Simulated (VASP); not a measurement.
# Cs (Im-3m) in VASP: single point with PBEsol

Aim: the single point of Cs with PBEsol.

All numbers are computed with VASP 6.6.1; they aren't measurements. Logs are shortened: lines on timing, memory, paths and dates and some standing lists are left out, and cuts for length are marked.

## 1. The cell of the first run

Symmetry: Im-3m, No. 229, cubic system. The conventional cell has a = 6.050 Å, b = 6.050 Å, c = 6.050 Å, α = 90.00°, β = 90.00°, γ = 90.00°.

## 2. Single point, PBEsol

The input, POSCAR:

```
Cs
1.0
   -3.0250000000      3.0250000000      3.0250000000
    3.0250000000     -3.0250000000      3.0250000000
    3.0250000000      3.0250000000     -3.0250000000
Cs
1
Direct
    0.0000000000      0.0000000000      0.0000000000
```

The input, INCAR.step1:

```
SYSTEM = Cs
  ALGO = Normal
  EDIFF = 1E-6
  ENCUT = 400
  GGA = PS
  GGA_COMPAT = .False.
  ISIF = 2
  ISMEAR = 0
  LASPH = .True.
  LCHARG = .True.
  LORBIT = 11
  LREAL = .False.
  LWAVE = .False.
  NBANDS = 10
  NEDOS = 2001
  NELM = 120
  PREC = Accurate
  SIGMA = 0.05
```

The input, KPOINTS.step1:

```
k-points
0
Gamma
  10 10 10
  0 0 0
```

The input, INCAR.step2:

```
SYSTEM = Cs
  ALGO = Normal
  EDIFF = 1E-6
  ENCUT = 400
  GGA = PS
  GGA_COMPAT = .False.
  ICHARG = 11
  ISIF = 2
  ISMEAR = -5
  LASPH = .True.
  LCHARG = .False.
  LORBIT = 11
  LREAL = .False.
  LWAVE = .False.
  NBANDS = 10
  NEDOS = 1001
  NELM = 120
  PREC = Accurate
  SIGMA = 0.05
```

The input, KPOINTS.step2:

```
k-points
0
Gamma
  15 15 15
  0 0 0
```

Potentials or basis: VASP PAW PBE potentials, release 64 (Cs_sv).

Started as:

```sh
> cat potpaw_PBE.64/Cs_sv/POTCAR > POTCAR
> cp INCAR.step1 INCAR
> cp KPOINTS.step1 KPOINTS
> mpirun -np 1 vasp_std > vasp.out
> cp INCAR.step2 INCAR
> cp KPOINTS.step2 KPOINTS
> mpirun -np 1 vasp_std > vasp.out
```

OUTCAR:

```text
SYSTEM = Cs
   EDIFF = 1E-6
   ENCUT = 400
   GGA = PS
   ICHARG = 11
   ISIF = 2
   ISMEAR = -5
   LASPH = .True.
   LORBIT = 11
   LREAL = .False.
   NELM = 120
   PREC = Accurate

 ion  position               nearest neighbor table
   1  0.000  0.000  0.000-

  LATTYP: Found a body centered cubic cell.
 ALAT       =     6.0500000000

  Lattice vectors:

 A1 = (  -3.0250000000,   3.0250000000,   3.0250000000)
 A2 = (   3.0250000000,  -3.0250000000,   3.0250000000)
 A3 = (   3.0250000000,   3.0250000000,  -3.0250000000)

Analysis of symmetry for initial positions (statically):
=====================================================================
 Subroutine PRICEL returns:
 Original cell was already a primitive cell.

 Routine SETGRP: Setting up the symmetry group for a
 body centered cubic supercell.

 Subroutine GETGRP returns: Found 48 space group operations
 (whereof 48 operations were pure point group operations)
 out of a pool of 48 trial point group operations.

The static configuration has the point symmetry O_h .

Analysis of symmetry for dynamics (positions and initial velocities):
=====================================================================
 Subroutine PRICEL returns:
 Original cell was already a primitive cell.

 Routine SETGRP: Setting up the symmetry group for a
 body centered cubic supercell.

 Subroutine GETGRP returns: Found 48 space group operations
 (whereof 48 operations were pure point group operations)
 out of a pool of 48 trial point group operations.

The dynamic configuration has the point symmetry O_h .

 Subroutine INISYM returns: Found 48 space group operations
 (whereof 48 operations are pure point group operations),
 and found     1 'primitive' translations

----------------------------------------------------------------------------------------

                                     Primitive cell

  volume of cell :     110.7226

  direct lattice vectors                    reciprocal lattice vectors
    -3.025000000  3.025000000  3.025000000     0.000000000  0.165289256  0.165289256
     3.025000000 -3.025000000  3.025000000     0.165289256  0.000000000  0.165289256
     3.025000000  3.025000000 -3.025000000     0.165289256  0.165289256  0.000000000

  length of vectors
     5.239453693  5.239453693  5.239453693     0.233754308  0.233754308  0.233754308
[... 80 lines left out ...]
   NELM   =    120;   NELMIN=  2; NELMDL=  0     # of ELM steps
   EDIFF  = 0.1E-05   stopping-criterion for ELM
   LREAL  =      F    real-space projection
   EDIFFG = 0.1E-04   stopping-criterion for IOM
   NSW    =      0    number of steps for IOM
   IBRION =     -1    ionic relax: 0-MD 1-quasi-New 2-CG
   NFREE  =      0    steps in history (QN), initial steepest desc. (CG)
   ISIF   =      2    stress and relaxation
   ISYM   =      2    0-nonsym 1-usesym 2-fastsym
   POTIM  = 0.5000    time-step for ionic-motion
   TEBEG  =    0.0;   TEEND  =   0.0 temperature during run
   PSTRESS=    0.0 pullay stress
   NELECT =       9.0000    total number of electrons
   NUPDOWN=      -1.0000    fix difference up-down
   EMIN   =  10.00;   EMAX   =-10.00  energy-range for DOS
   EFERMI =   0.00;   METHOD = LEGACY
   ISMEAR =    -5;   SIGMA  =   0.05  broadening in eV -4-tet -1-fermi 0-gaus
   EFERMI_NEDOS =   21; number of points for ismear=-14 and -15
   IALGO  =     38    algorithm
   IMIX   =      4    mixing-type and parameters
     AMIX     =   0.40;   BMIX     =  1.00
     AMIX_MAG =   1.60;   BMIX_MAG =  1.00
  volume/ion in A,a.u.               =     110.72       747.19
  Fermi-wavevector in a.u.,A,eV,Ry     =   0.709159  1.340116  6.842458  0.502907
  Thomas-Fermi vector in A             =   1.795667
   LORBIT       =     11    0 simple, 1 ext, 2 COOP (PROOUT), +10 PAW based schemes
   GGA     = PS    functional components
   LHFCALC =     F    Hartree Fock is set to
   AEXX    =    0.0000 exact exchange contribution
   IVDW    =     0    specifies the selected vdW correction
   LEPSILON=     F    determine dielectric tensor
   LRPA    =     F    only Hartree local field effects (RPA)
 non-spin polarized calculation
 Fermi weights with tetrahedron method with Bloechl corrections
  energy-cutoff  :      400.00
  volume of cell :      110.72
 maximum number of plane-waves:      2026

 number of electron       8.9999999 magnetization

 Free energy of the ion-electron system (eV)
  ---------------------------------------------------
  ext. energy  EPLUGINS =         0.00000000
  ---------------------------------------------------
  free energy    TOTEN  =        -0.94172168 eV

  energy without entropy =       -0.94172168  energy(sigma->0) =       -0.94172168

 E-fermi :   0.4757     XC(G=0):  -5.5763

 val. band max:        0.4575332153   @ k =  -0.3333   0.3333   0.2667
 cond. band min:       0.4726654703   @ k =  -0.4000   0.4667   0.0667
 fundamental gap:      0.0151322551
 Fermi energy:         0.4756619794

 k-point     1 :       0.0000    0.0000    0.0000
  band No.  band energies     occupation
      1     -23.3564      2.00000
      2     -10.0707      2.00000
      3     -10.0707      2.00000
      4     -10.0707      2.00000
      5      -1.2559      2.00000
      6       2.9882      0.00000
      7       2.9882      0.00000
      8       2.9882      0.00000
      9       3.8902      0.00000
     10       3.8902      0.00000
[... 287 lines left out ...]
 k-point    24 :       0.4000    0.2000    0.0000
  band No.  band energies     occupation
      1     -23.3477      2.00000
      2     -10.2088      2.00000
      3     -10.1438      2.00000
      4     -10.0863      2.00000
      5       0.8364     -0.00603
      6       1.3535      0.00000
      7       1.8643      0.00000
      8       3.5912      0.00000
      9       4.2807      0.00000
     10       4.5269      0.00000

 [... further k-points ...]
[... 5 lines left out ...]
  --------------------------------------------------------------------------------------
  -------------------------------------------------------------------------------------
  Total       -0.0362063     -0.0362063     -0.0362063     -0.0000000      0.0000000     -0.0000000
  in kB       -0.5239125     -0.5239125     -0.5239125     -0.0000000      0.0000000     -0.0000000
  external PRESSURE =      -0.5239125 kB  Pullay stress =       0.0000000 kB

 VOLUME and BASIS-vectors are now :
 -----------------------------------------------------------------------------
  energy-cutoff  :      400.00
  volume of cell :      110.72
      direct lattice vectors                 reciprocal lattice vectors
    -3.025000000  3.025000000  3.025000000     0.000000000  0.165289256  0.165289256
     3.025000000 -3.025000000  3.025000000     0.165289256  0.000000000  0.165289256
     3.025000000  3.025000000 -3.025000000     0.165289256  0.165289256  0.000000000

 POSITION                                       TOTAL-FORCE (eV/Angst)
 -----------------------------------------------------------------------------------
      0.00000      0.00000      0.00000        -0.000000     -0.000000      0.000000
 -----------------------------------------------------------------------------------
    total drift:                               -0.000000      0.000000      0.000000

  FREE ENERGIE OF THE ION-ELECTRON SYSTEM (eV)
  ---------------------------------------------------
  free  energy   TOTEN  =        -0.9417216806 eV

  energy  without entropy=       -0.9417216806  energy(sigma->0) =       -0.94172168

 total charge

# of ion       s       p       d       tot
------------------------------------------
    1        1.874   4.672   0.010   6.556
```

OUTCAR.step1:

```text
SYSTEM = Cs
   EDIFF = 1E-6
   ENCUT = 400
   GGA = PS
   ISIF = 2
   ISMEAR = 0
   LASPH = .True.
   LORBIT = 11
[... 531 lines left out ...]
      0.00000      0.00000      0.00000        -0.000000      0.000000      0.000000
 -----------------------------------------------------------------------------------
    total drift:                               -0.000000      0.000000      0.000000

  FREE ENERGIE OF THE ION-ELECTRON SYSTEM (eV)
  ---------------------------------------------------
  free  energy   TOTEN  =        -0.9387317928 eV

  energy  without entropy=       -0.9353133686  energy(sigma->0) =       -0.93702258

 total charge

# of ion       s       p       d       tot
------------------------------------------
    1        1.874   4.672   0.010   6.556
```

Run time: 50 s. Hardware: 1 thread of Intel Xeon (Emerald Rapids), shared host; peak memory 0.25 GiB.

What came out:

| Quantity | Value |
| --- | --- |
| Valence electrons inside the program's atomic spheres | Cs 6.56 |

Levels at points of the mesh, in eV from the Fermi level:
```
           k point  band 1  band 2  band 3  band 4  band 5  band 6  band 7  band 8  band 9  band 10
(0.00, 0.00, 0.00)  -23.83  -10.55  -10.55  -10.55   -1.73    2.51    2.51    2.51    3.41     3.41
```

Caveat: the PAW data sets were made with another functional, which shifts forces and pressure a little; spin-orbit coupling is left out, which moves the levels of the heavy elements.
